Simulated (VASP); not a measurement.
Input of a VASP 6.6.1 run:

File INCAR:

```
SYSTEM = Pb
PREC = Accurate ; ENCUT = 400
EDIFF = 1E-6 ; ISMEAR = 1
SIGMA = 0.1 ; LREAL = .FALSE.
LASPH = .TRUE. ; NELM = 120
ALGO = Normal ; ISIF = 2
LWAVE = .FALSE. ; LCHARG = .TRUE.
LDIPOL = .TRUE. ; IDIPOL = 3
DIPOL = 0.5 0.5 0.378 ; GGA = PE
IVDW = 12 ; LELF = .TRUE.
LVHAR = .TRUE. ; LVACPOTAV = .TRUE.
NBANDS = 28 ; GGA_COMPAT = .FALSE.
NELMDL = -8
```

KPOINTS

```
Automatic mesh
0
G
  12 12 1
  0 0 0
```

The input POSCAR:

```
Pb
1.0
    3.6178544370      0.0000000000      0.0000000000
   -1.8089272185      3.1331538496      0.0000000000
    0.0000000000      0.0000000000     25.5061925756
Pb
3
Direct
    0.0000000000      0.0000000000      0.2744431565
    0.6666666667      0.3333333333      0.3766666859
    0.3333333333      0.6666666667      0.4835734854
```

Potentials or basis: VASP PAW PBE potentials, release 64 (Pb_d).

Run with:

```sh
$ cat potpaw_PBE.64/Pb_d/POTCAR > POTCAR
$ mpirun -np 1 vasp_std > vasp.out
```

Question: Estimate the band gap on the k mesh.

Answer: Zero (bands 21 and 22 overlap by 3.58 eV).

Question: Estimate the dispersion energy per atom.

Answer: -0.282 eV.

Forces in eV/Å, atoms in the order of the input:
```
Pb   0.000  0.000  0.080
Pb   0.000  0.000  0.138
Pb   0.000  0.000 -0.218
```

Caveat: spin-orbit coupling is left out, which moves the levels of the heavy elements.

Cost: the PBE+D3(BJ) single point behind this (3 atoms in its input) needed 2.5 min of wall time on one MPI rank of Intel Xeon 8481C. The host was shared with other jobs, which can slow a run.
